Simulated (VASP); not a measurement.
# Hg (Fd-3m) in VASP: a series of runs, part 2 of 2

VASP 6.6.1. Earlier steps stand in the parts before.

## 4. Single point, PBE

This run uses another cell than the first one, of 56.59 Å³/atom.

INCAR

```
SYSTEM = Hg
PREC = Accurate ; ENCUT = 520
EDIFF = 1E-6 ; ISMEAR = -1
SIGMA = 0.03 ; LREAL = .FALSE.
LASPH = .TRUE. ; NELM = 80
ALGO = Normal ; ISIF = 2
LWAVE = .FALSE. ; LCHARG = .FALSE.
GGA = PE ; NBANDS = 19
```

KPOINTS

```
regular mesh
0
G
  10 10 10
  0 0 0
```

POSCAR

```
Hg
1.0
    0.0000000000      3.8393293558      3.8393293558
    3.8393293558      0.0000000000      3.8393293558
    3.8393293558      3.8393293558      0.0000000000
Hg
2
Direct
    0.0000000000      0.0000000000      0.0000000000
    0.2500000000      0.2500000000      0.2500000000
```

Potentials or basis: VASP PAW PBE potentials, release 64 (Hg).

Launch:

```
> cat potpaw_PBE.64/Hg/POTCAR > POTCAR
> mpirun -np 1 vasp_std > vasp.out
```

OUTCAR:

```text
SYSTEM = Hg
   PREC = Accurate
   ENCUT = 520
   EDIFF = 1E-6
   ISMEAR = -1
   LREAL = .FALSE.
   LASPH = .TRUE.
   NELM = 80
   ISIF = 2
   GGA = PE

 ion  position               nearest neighbor table
   1  0.000  0.000  0.000-   2 3.32   2 3.32   2 3.32   2 3.32
   2  0.250  0.250  0.250-   1 3.32   1 3.32   1 3.32   1 3.32

  LATTYP: Found a face centered cubic cell.
 ALAT       =     7.6786587116

  Lattice vectors:

 A1 = (   0.0000000000,   3.8393293558,   3.8393293558)
 A2 = (   3.8393293558,   0.0000000000,   3.8393293558)
 A3 = (   3.8393293558,   3.8393293558,   0.0000000000)

Analysis of symmetry for initial positions (statically):
=====================================================================
 Subroutine PRICEL returns:
 Original cell was already a primitive cell.

 Routine SETGRP: Setting up the symmetry group for a
 face centered cubic supercell.

[... 161 lines left out ...]
  ext. energy  EPLUGINS =         0.00000000
  ---------------------------------------------------
  free energy    TOTEN  =        -0.21607513 eV

  energy without entropy =       -0.21607312  energy(sigma->0) =       -0.21607412

 E-fermi :  -0.5735     XC(G=0):  -6.3393

 val. band max:       -0.7639437495   @ k =   0.0000   0.0000   0.0000
 cond. band min:      -0.2613477450   @ k =  -0.3000   0.4000   0.1000
 fundamental gap:      0.5025960045
 Fermi energy:        -0.5735261317

 k-point     1 :       0.0000    0.0000    0.0000
  band No.  band energies     occupation
      1      -7.5978      2.00000
      2      -7.5978      2.00000
      3      -7.5978      2.00000
      4      -7.5620      2.00000
      5      -7.5620      2.00000
      6      -7.1091      2.00000
[... 505 lines left out ...]
      6      -7.3346      2.00000
[... 11 lines left out ...]
     18       6.7957      0.00000
     19       7.7607      0.00000

 [... further k-points ...]

------------------------ aborting loop because EDIFF is reached ----------------------------------------

  FORCE on cell =-STRESS in cart. coord.  units (eV):
  Direction    XX          YY          ZZ          XY          YZ          ZX
  --------------------------------------------------------------------------------------
  -------------------------------------------------------------------------------------
  Total       -0.0125252     -0.0125252     -0.0125252      0.0000000      0.0000000      0.0000000
  in kB       -0.1772961     -0.1772961     -0.1772961      0.0000000      0.0000000      0.0000000
  external PRESSURE =      -0.1772961 kB  Pullay stress =       0.0000000 kB

 VOLUME and BASIS-vectors are now :
 -----------------------------------------------------------------------------
  energy-cutoff  :      520.00
  volume of cell :      113.19
      direct lattice vectors                 reciprocal lattice vectors
     0.000000000  3.839329356  3.839329356    -0.130231078  0.130231078  0.130231078
     3.839329356  0.000000000  3.839329356     0.130231078 -0.130231078  0.130231078
     3.839329356  3.839329356  0.000000000     0.130231078  0.130231078 -0.130231078

 POSITION                                       TOTAL-FORCE (eV/Angst)
 -----------------------------------------------------------------------------------
      0.00000      0.00000      0.00000        -0.000000     -0.000000     -0.000000
      1.91966      1.91966      1.91966         0.000000      0.000000      0.000000
 -----------------------------------------------------------------------------------
    total drift:                               -0.000000     -0.000000      0.000000

  FREE ENERGIE OF THE ION-ELECTRON SYSTEM (eV)
  ---------------------------------------------------
  free  energy   TOTEN  =        -0.2160751288 eV

  energy  without entropy=       -0.2160731195  energy(sigma->0) =       -0.21607412
```

OSZICAR:

```text
N       E                     dE             d eps       ncg     rms          rms(c)
DAV:   1     0.158803705462E+03    0.15880E+03   -0.10666E+04  1786   0.107E+03
DAV:   2     0.508575488980E+01   -0.15372E+03   -0.14566E+03  1858   0.270E+02
DAV:   3    -0.204483227436E+00   -0.52902E+01   -0.52762E+01  2040   0.535E+01
DAV:   4    -0.220038678180E+00   -0.15555E-01   -0.15553E-01  1909   0.321E+00
DAV:   5    -0.220122511259E+00   -0.83833E-04   -0.83833E-04  1965   0.191E-01    0.111E+00
DAV:   6    -0.215193090599E+00    0.49294E-02   -0.20178E-02  1924   0.122E+00    0.915E-01
DAV:   7    -0.215716095973E+00   -0.52301E-03   -0.29860E-03  1873   0.393E-01    0.464E-01
DAV:   8    -0.216051563862E+00   -0.33547E-03   -0.39739E-04  1849   0.171E-01    0.149E-02
DAV:   9    -0.216072127373E+00   -0.20564E-04   -0.15947E-05  1939   0.305E-02    0.654E-03
DAV:  10    -0.216075202195E+00   -0.30748E-05   -0.48875E-06  1831   0.164E-02    0.736E-04
DAV:  11    -0.216075128781E+00    0.73414E-07   -0.89981E-08  1349   0.263E-03
   1 F= -.21607513E+00 E0= -.21607412E+00  d E =-.200930E-05
```

stdout:

```text
POSCAR found type information on POSCAR Hg
 POSCAR found :  1 types and       2 ions
 scaLAPACK will be used
 LDA part: xc-table for (Slater+PW92), standard interpolation
 POSCAR, INCAR and KPOINTS ok, starting setup
 FFT: planning ... GRIDC
 FFT: planning ... GRID_SOFT
 FFT: planning ... GRID
 WAVECAR not read
 entering main loop
```

Run time: 52 s. Hardware: 1 thread of Intel Xeon Platinum 8488C (Sapphire Rapids), shared host; peak memory 0.27 GiB.

Results:

```
Free energy            : -0.2161 eV
Pressure               : 0.0 GPa
Band gap on the k mesh : 0.50 eV (least direct gap 2.93 eV)
```

Caveat: spin-orbit coupling is left out, which moves the levels of the heavy elements. A k mesh can miss the band edges.

## 5. Single point, PBE (58.01 Å³/atom)

This run uses another cell than the first one, of 58.01 Å³/atom.

INCAR

```
SYSTEM = Hg
PREC = Accurate
ENCUT = 520
EDIFF = 1E-7
ISMEAR = -1
SIGMA = 0.03
LREAL = .FALSE.
LASPH = .TRUE.
NELM = 60
ALGO = Normal
ISIF = 2
LWAVE = .FALSE.
LCHARG = .FALSE.
GGA = PE
NBANDS = 19
```

KPOINTS is that of step 4.

POSCAR

```
Hg
1.0
    0.0000000000      3.8710607894      3.8710607894
    3.8710607894      0.0000000000      3.8710607894
    3.8710607894      3.8710607894      0.0000000000
Hg
2
Direct
    0.0000000000      0.0000000000      0.0000000000
    0.2500000000      0.2500000000      0.2500000000
```

Launch:

```
> cat potpaw_PBE.64/Hg/POTCAR > POTCAR
> mpirun -np 1 vasp_std > vasp.out
```

Wall time 68 s (1 thread of Intel Xeon Platinum 8488C (Sapphire Rapids), shared host); peak memory 0.28 GiB.

The run converged. Its results:

```yaml
Free_energy: -0.2161 eV
Pressure: -0.1 GPa
Band_gap_on_the_k_mesh: 0.66 eV (least direct gap 2.99 eV)
```

Levels at points of the mesh, in eV from the valence-band top:
```
           k point  band 10  band 11  band 12  band 13  band 14  band 15
(0.00, 0.00, 0.00)    -6.14    -5.61     0.00     3.52     3.52     3.52
(0.50, 0.00, 0.00)    -6.10    -4.36    -2.46     2.00     2.50     2.50
(0.50, 0.50, 0.00)    -6.07    -3.40    -3.40     1.40     1.40     3.35
```

Caveat: spin-orbit coupling is left out, which moves the levels of the heavy elements.

## 6. Single point, PBE (59.42 Å³/atom)

This run uses another cell than the first one, of 59.42 Å³/atom.

INCAR

```
PREC     = Accurate       # precision mode
ENCUT    = 520            # plane-wave cutoff, eV
EDIFF    = 1E-7           # SCF threshold, eV
ISMEAR   = -1             # smearing method
SIGMA    = 0.03           # smearing width, eV
LREAL    = False          # projectors in reciprocal space
LASPH    = True           # aspherical terms in the spheres
NELM     = 60             # most SCF steps
ALGO     = Normal         # electronic algorithm
ISIF     = 2              # what is computed and relaxed
LWAVE    = False          # write WAVECAR
LCHARG   = True           # write CHGCAR
GGA      = PE             # functional
LELF     = True           # ELF
LVHAR    = True         
NBANDS   = 19             # bands
```

KPOINTS

```
Automatic mesh
0
Gamma
  10 10 10
```

POSCAR

```
Hg
1.0
    0.0000000000      3.9022803698      3.9022803698
    3.9022803698      0.0000000000      3.9022803698
    3.9022803698      3.9022803698      0.0000000000
Hg
2
Direct
    0.0000000000      0.0000000000      0.0000000000
    0.2500000000      0.2500000000      0.2500000000
```

Potentials or basis: VASP PAW PBE potentials, release 64 (Hg).

Launch:

```
> cat potpaw_PBE.64/Hg/POTCAR > POTCAR
> mpirun -np 1 vasp_std > vasp.out
```

It took 69 s on 1 thread of Intel Xeon Platinum 8488C (Sapphire Rapids), shared host; peak memory 0.29 GiB.

Results (log left out):

```
Free energy            : -0.2154 eV
Pressure               : -0.1 GPa
Band gap on the k mesh : 0.81 eV (least direct gap 3.04 eV)
```

Levels at points of the mesh, in eV from the valence-band top:
```csv
k point,band 10,band 11,band 12,band 13,band 14,band 15
"(0.00, 0.00, 0.00)",-6.02,-5.41,0.00,3.59,3.59,3.59
"(0.50, 0.00, 0.00)",-5.99,-4.22,-2.34,2.08,2.60,2.60
"(0.50, 0.50, 0.00)",-5.96,-3.28,-3.28,1.53,1.53,3.43
```

Caveat: spin-orbit coupling is left out, which moves the levels of the heavy elements.

## 7. The runs side by side

| cell | gap on the mesh (eV) | pressure (GPa) |
| --- | --- | --- |
| a = 5.338 Å, angles 60.0°, 2 atoms | - | 0.1 |
| a = 5.384 Å, angles 60.0°, 2 atoms | 0.34 | 0.0 |
| a = 5.430 Å, angles 60.0°, 2 atoms | 0.50 | 0.0 |
| a = 5.475 Å, angles 60.0°, 2 atoms | 0.66 | -0.1 |
| a = 5.519 Å, angles 60.0°, 2 atoms | 0.81 | -0.1 |

Alike in all rows: task single point; level PBE; potentials or basis VASP PAW PBE potentials, release 64 (Hg); no spin polarisation; k mesh 10 × 10 × 10; cutoff (eV) 520; smearing fermi-dirac 0.03 eV.

Caveats: spin-orbit coupling is left out, which moves the levels of the heavy elements.

Total energies depend on the potentials used, so only differences within one code and one set of settings carry meaning.
